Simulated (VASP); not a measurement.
Set up this calculation in VASP 6.6.1, as the native input.

- Task: relaxation of cell and atoms
- Functional: PBEsol
- Potentials or basis: VASP PAW PBE potentials, release 64 (In_d, As)
- Cutoff: 500 eV
- k mesh: 12 × 12 × 12
- Occupations: gaussian, width 0.1 eV
- Spin: no spin polarisation
- Dipole correction: no
- Further INCAR settings: ALGO = Normal; EDIFF = 1e-07; IBRION = 2; EDIFFG = -0.002; NSW = 100; ISIF = 3

The structure of InAs lies in POSCAR:

```
InAs
1.0
    0.0000000000      3.0535616600      3.0535616600
    3.0535616600      0.0000000000      3.0535616600
    3.0535616600      3.0535616600      0.0000000000
In As
1 1
Direct
    0.0000000000      0.0000000000      0.0000000000
    0.2500000000      0.2500000000      0.2500000000
```

The input as run:

INCAR

```
SYSTEM = InAs
  ALGO = Normal
  EDIFF = 1E-7
  EDIFFG = -0.002
  ENCUT = 500
  GGA = PS
  GGA_COMPAT = .False.
  IBRION = 2
  ISIF = 3
  ISMEAR = 0
  LASPH = .True.
  LCHARG = .False.
  LREAL = .False.
  LWAVE = .False.
  NELM = 120
  NELMIN = 4
  NSW = 100
  PREC = Accurate
  SIGMA = 0.1
```

KPOINTS

```
k-points
0
Gamma
  12 12 12
  0 0 0
```

Potentials or basis: VASP PAW PBE potentials, release 64 (In_d, As).

Command:

```console
$ cat potpaw_PBE.64/In_d/POTCAR potpaw_PBE.64/As/POTCAR > POTCAR
$ mpirun -np 1 vasp_std > vasp.out
```

Results of the run:

```yaml
Relaxed_volume: 28.24 Å³/atom
Relaxed_cell: a = 4.306 Å, b = 4.306 Å, c = 4.306 Å, α = 60.00°, β = 60.00°, γ = 60.00°
Space_group_after_relaxing_to_0.1_Å: F-43m (No. 216)
Energy_gained_by_relaxing: 0.3 meV/atom
Ionic_steps: 3
Pressure_after_relaxing: 0.0 GPa
Band_gap_on_the_k_mesh: zero (filled and empty bands touch)
```

Caveat: semilocal functionals underestimate gaps, and a narrow one can read as zero; the PAW data sets were made with another functional, which shifts forces and pressure a little; spin-orbit coupling is left out, which moves the levels of the heavy elements.

Wall time 62 s on 1 thread of Intel(R) Xeon(R) Processor (Emerald Rapids), with other jobs on the host, peak memory 0.22 GiB.
